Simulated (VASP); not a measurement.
# BeS (R3m) in VASP: notebook, part 2 of 2

VASP 6.6.1.

### 6 Single point, PBE (epitaxial 111 strain +1.0%)

Input file INCAR:

```
ALGO = Normal
EDIFF = 1E-6
ENCUT = 520
GGA = PE
ISIF = 2
ISMEAR = 0
LASPH = True
LCHARG = True
LELF = True
LREAL = False
LVHAR = True
LWAVE = False
NBANDS = 11
NELM = 80
PREC = Accurate
SIGMA = 0.01
```

Input file KPOINTS:

```
k-points
0
Gamma
  6 6 6
```

Input file POSCAR:

```
BeS
1.0
   -0.0219892001      2.4366600925      2.4366600925
    2.4366600925     -0.0219892001      2.4366600925
    2.4366600925      2.4366600925     -0.0219892001
Be S
1 1
Direct
   -0.0004183683     -0.0004183683     -0.0004183683
    0.2504183683      0.2504183683      0.2504183683
```

Potentials or basis: VASP PAW PBE potentials, release 64 (Be, S).

The run is started by

```sh
> cat potpaw_PBE.64/Be/POTCAR potpaw_PBE.64/S/POTCAR > POTCAR
> mpirun -np 1 vasp_std > vasp.out
```

OUTCAR:

```text
EDIFF = 1E-6
   ENCUT = 520
   GGA = PE
   ISIF = 2
   ISMEAR = 0
   LASPH = True
   LREAL = False
   NELM = 80
   PREC = Accurate

 ion  position               nearest neighbor table
   1  1.000  1.000  1.000-   2 2.11   2 2.12   2 2.12   2 2.12
   2  0.250  0.250  0.250-   1 2.11   1 2.12   1 2.12   1 2.12

  LATTYP: Found a trigonal (rhomboedric) cell.
 ALAT       =     3.4460279073
 COS(alpha) =     0.4909556888

  Lattice vectors:

 A1 = (  -0.0219892001,   2.4366600925,   2.4366600925)
 A2 = (   2.4366600925,  -0.0219892001,   2.4366600925)
 A3 = (   2.4366600925,   2.4366600925,  -0.0219892001)

Analysis of symmetry for initial positions (statically):
=====================================================================
 Subroutine PRICEL returns:
 Original cell was already a primitive cell.

 Routine SETGRP: Setting up the symmetry group for a
 trigonal (rhombohedral) supercell.

 Subroutine GETGRP returns: Found  6 space group operations
 (whereof  6 operations were pure point group operations)
 out of a pool of 12 trial point group operations.

The static configuration has the point symmetry C_3v.

Analysis of symmetry for dynamics (positions and initial velocities):
=====================================================================
 Subroutine PRICEL returns:
 Original cell was already a primitive cell.

 Routine SETGRP: Setting up the symmetry group for a
 trigonal (rhombohedral) supercell.

 Subroutine GETGRP returns: Found  6 space group operations
 (whereof  6 operations were pure point group operations)
 out of a pool of 12 trial point group operations.

The dynamic configuration has the point symmetry C_3v.

 Subroutine INISYM returns: Found  6 space group operations
 (whereof  6 operations are pure point group operations),
 and found     1 'primitive' translations

----------------------------------------------------------------------------------------

                                     Primitive cell

  volume of cell :      29.3261

  direct lattice vectors                    reciprocal lattice vectors
    -0.021989200  2.436660092  2.436660092    -0.202441924  0.204285462  0.204285462
     2.436660092 -0.021989200  2.436660092     0.204285462 -0.202441924  0.204285462
     2.436660092  2.436660092 -0.021989200     0.204285462  0.204285462 -0.202441924

  length of vectors
     3.446027907  3.446027907  3.446027907     0.352771644  0.352771644  0.352771644

  position of ions in fractional coordinates (direct lattice)
     0.999581632  0.999581632  0.999581632
     0.250418368  0.250418368  0.250418368

  ion indices of the primitive-cell ions
   primitive index   ion index
                 1           1
                 2           2

----------------------------------------------------------------------------------------

 KPOINTS: k-points

Automatic generation of k-mesh.
 Grid dimensions read from file:
 generate k-points for:    6    6    6

 Generating k-lattice:

  Cartesian coordinates                     Fractional coordinates (reciprocal lattice)
    -0.033740321  0.034047577  0.034047577     0.166666667  0.000000000  0.000000000
     0.034047577 -0.033740321  0.034047577     0.000000000  0.166666667  0.000000000
     0.034047577  0.034047577 -0.033740321     0.000000000  0.000000000  0.166666667

  Length of vectors
     0.058795274  0.058795274  0.058795274

  Shift w.r.t. Gamma in fractional coordinates (k-lattice)
     0.000000000  0.000000000  0.000000000

 Subroutine IBZKPT returns following result:
 ===========================================

 Found     32 irreducible k-points:

 Following reciprocal coordinates:
            Coordinates               Weight
  0.000000  0.000000  0.000000      1.000000
  0.166667  0.000000  0.000000      6.000000
  0.333333  0.000000  0.000000      6.000000
  0.500000 -0.000000  0.000000      3.000000
  0.166667  0.166667 -0.000000      6.000000
  0.333333  0.166667 -0.000000     12.000000
[... 16 lines left out ...]
  0.500000  0.500000  0.166667      6.000000
 -0.333333  0.500000  0.166667     12.000000
 [... further k-points ...]
   k-points           NKPTS =     32   k-points in BZ     NKDIM =     32   number of bands    NBANDS=     11
   number of dos      NEDOS =    301   number of ions     NIONS =      2
   total plane-waves  NPLWV =  21952
   dimension x,y,z NGX =    28 NGY =   28 NGZ =   28
   dimension x,y,z NGXF=    56 NGYF=   56 NGZF=   56
   ions per type =               1   1
   NGX,Y,Z   is equivalent  to a cutoff of  13.51, 13.51, 13.51 a.u.
   NGXF,Y,Z  is equivalent  to a cutoff of  27.02, 27.02, 27.02 a.u.
 SYSTEM =  unknown system
   PREC   = accura    normal or accurate (medium, high low for compatibility)
   ISTART =      0    job   : 0-new  1-cont  2-samecut
   ICHARG =      2    charge: 1-file 2-atom 10-const
   ISPIN  =      1    spin polarized calculation?
   LNONCOLLINEAR =      F non collinear calculations
   LSORBIT =      F    spin-orbit coupling
   LASPH  =      T    aspherical Exc in radial PAW
   ENCUT  =  520.0 eV  38.22 Ry    6.18 a.u.   6.41  6.41  6.41*2*pi/ulx,y,z
   NELM   =     80;   NELMIN=  2; NELMDL= -5     # of ELM steps
   EDIFF  = 0.1E-05   stopping-criterion for ELM
   LREAL  =      F    real-space projection
   EDIFFG = 0.1E-04   stopping-criterion for IOM
   NSW    =      0    number of steps for IOM
   IBRION =     -1    ionic relax: 0-MD 1-quasi-New 2-CG
   NFREE  =      0    steps in history (QN), initial steepest desc. (CG)
   ISIF   =      2    stress and relaxation
   ISYM   =      2    0-nonsym 1-usesym 2-fastsym
   POTIM  = 0.5000    time-step for ionic-motion
   TEBEG  =    0.0;   TEEND  =   0.0 temperature during run
   PSTRESS=    0.0 pullay stress
   NELECT =       8.0000    total number of electrons
   NUPDOWN=      -1.0000    fix difference up-down
   EMIN   =  10.00;   EMAX   =-10.00  energy-range for DOS
   EFERMI =   0.00;   METHOD = LEGACY
   ISMEAR =     0;   SIGMA  =   0.01  broadening in eV -4-tet -1-fermi 0-gaus
   EFERMI_NEDOS =   21; number of points for ismear=-14 and -15
   IALGO  =     38    algorithm
   IMIX   =      4    mixing-type and parameters
     AMIX     =   0.40;   BMIX     =  1.00
     AMIX_MAG =   1.60;   BMIX_MAG =  1.00
  volume/ion in A,a.u.               =      14.66        98.95
  Fermi-wavevector in a.u.,A,eV,Ry     =   1.061745  2.006407 15.337875  1.127302
  Thomas-Fermi vector in A             =   2.197172
   LORBIT       =      0    0 simple, 1 ext, 2 COOP (PROOUT), +10 PAW based schemes
   GGA     = PE    functional components
   LHFCALC =     F    Hartree Fock is set to
   AEXX    =    0.0000 exact exchange contribution
   IVDW    =     0    specifies the selected vdW correction
   LEPSILON=     F    determine dielectric tensor
   LRPA    =     F    only Hartree local field effects (RPA)
 non-spin polarized calculation
 Gauss-broadening in eV      SIGMA  =   0.01
  energy-cutoff  :      520.00
  volume of cell :       29.33
 maximum number of plane-waves:       809
 NGX is ok and might be reduce to    28
   NGX = 13   NGY = 13   NGZ = 13

 number of electron       7.9999999 magnetization

 Free energy of the ion-electron system (eV)
  ---------------------------------------------------
  ext. energy  EPLUGINS =         0.00000000
  ---------------------------------------------------
  free energy    TOTEN  =       -10.00799835 eV

  energy without entropy =      -10.00799835  energy(sigma->0) =      -10.00799835

 E-fermi :   4.0100     XC(G=0):  -9.6153

 val. band max:        3.9517492859   @ k =   0.0000   0.0000   0.0000
 cond. band min:       7.0606373789   @ k =   0.5000   0.5000   0.0000
 fundamental gap:      3.1088880930
 Fermi energy:         4.0099772572

 k-point     1 :       0.0000    0.0000    0.0000
  band No.  band energies     occupation
      1      -9.6162      2.00000
      2       3.8637      2.00000
      3       3.8637      2.00000
      4       3.9517      2.00000
      5       9.4580      0.00000
      6       9.5139      0.00000
      7       9.5139      0.00000
      8       9.7756      0.00000
      9      16.6522      0.00000
     10      16.6522      0.00000
     11      18.5502      0.00000
[... 309 lines left out ...]
 k-point    24 :      -0.3333    0.5000    0.1667
  band No.  band energies     occupation
      1      -7.5266      2.00000
      2      -0.5793      2.00000
      3       0.5903      2.00000
      4       0.8279      2.00000
      5       9.0390      0.00000
      6      10.5542      0.00000
      7      13.7520      0.00000
      8      14.2685      0.00000
      9      18.0776      0.00000
     10      18.2132      0.00000
     11      20.6891      0.00000

 [... further k-points ...]
[... 5 lines left out ...]
  --------------------------------------------------------------------------------------
  -------------------------------------------------------------------------------------
  Total       -0.1843158     -0.1843158     -0.1843158      0.1336951      0.1336951      0.1336951
  in kB      -10.0697588    -10.0697588    -10.0697588      7.3041892      7.3041892      7.3041892
  external PRESSURE =     -10.0697588 kB  Pullay stress =       0.0000000 kB

 VOLUME and BASIS-vectors are now :
 -----------------------------------------------------------------------------
  energy-cutoff  :      520.00
  volume of cell :       29.33
      direct lattice vectors                 reciprocal lattice vectors
    -0.021989200  2.436660092  2.436660092    -0.202441924  0.204285462  0.204285462
     2.436660092 -0.021989200  2.436660092     0.204285462 -0.202441924  0.204285462
     2.436660092  2.436660092 -0.021989200     0.204285462  0.204285462 -0.202441924

 POSITION                                       TOTAL-FORCE (eV/Angst)
 -----------------------------------------------------------------------------------
      4.84930      4.84930      4.84930        -0.002504     -0.002504     -0.002504
      1.21486      1.21486      1.21486         0.002504      0.002504      0.002504
 -----------------------------------------------------------------------------------
    total drift:                                0.000022      0.000022      0.000022

  FREE ENERGIE OF THE ION-ELECTRON SYSTEM (eV)
  ---------------------------------------------------
  free  energy   TOTEN  =       -10.0079983496 eV

  energy  without entropy=      -10.0079983496  energy(sigma->0) =      -10.00799835
```

It used 7.8 s of CPU time on 1 thread of Intel Xeon 6975P-C, on a shared host.

What came out:

```yaml
Free_energy: -10.0080 eV
Pressure: -1.0 GPa
Largest_force: 0.004 eV/Å
Band_gap_on_the_k_mesh: 3.11 eV, indirect (least direct gap 5.51 eV)
```

Forces on the atoms (eV/Å):
```
Be  -0.003 -0.003 -0.003
S    0.003  0.003  0.003
```

Stress tensor (GPa, compression positive):
```
-1.01  0.73  0.73
 0.73 -1.01  0.73
 0.73  0.73 -1.01
```

Caveat: the cell differs from its parent crystal (epitaxial 111 strain +1.0%). A k mesh can miss the band edges.

### 7 The runs side by side

| cell | gap on the mesh (eV) | pressure (GPa) | largest force (eV/Å) |
| --- | --- | --- | --- |
| a = 3.433 Å, angles 57.5°, 2 atoms | 2.75 | 7.7 | 0.02 |
| a = 3.435 Å, angles 58.2°, 2 atoms | 2.87 | 5.7 | 0.01 |
| a = 3.437 Å, angles 58.8°, 2 atoms | 2.97 | 3.8 | 0.01 |
| a = 3.440 Å, angles 59.4°, 2 atoms | 3.06 | 2.1 | - |
| a = 3.446 Å, angles 60.6°, 2 atoms | 3.11 | -1.0 | - |

Alike in all rows: task single point; level PBE; potentials or basis VASP PAW PBE potentials, release 64 (Be, S); no spin polarisation; k mesh 6 × 6 × 6; cutoff (eV) 520; smearing gaussian 0.01 eV.

Absolute energies hang on the potentials; compare differences alone.
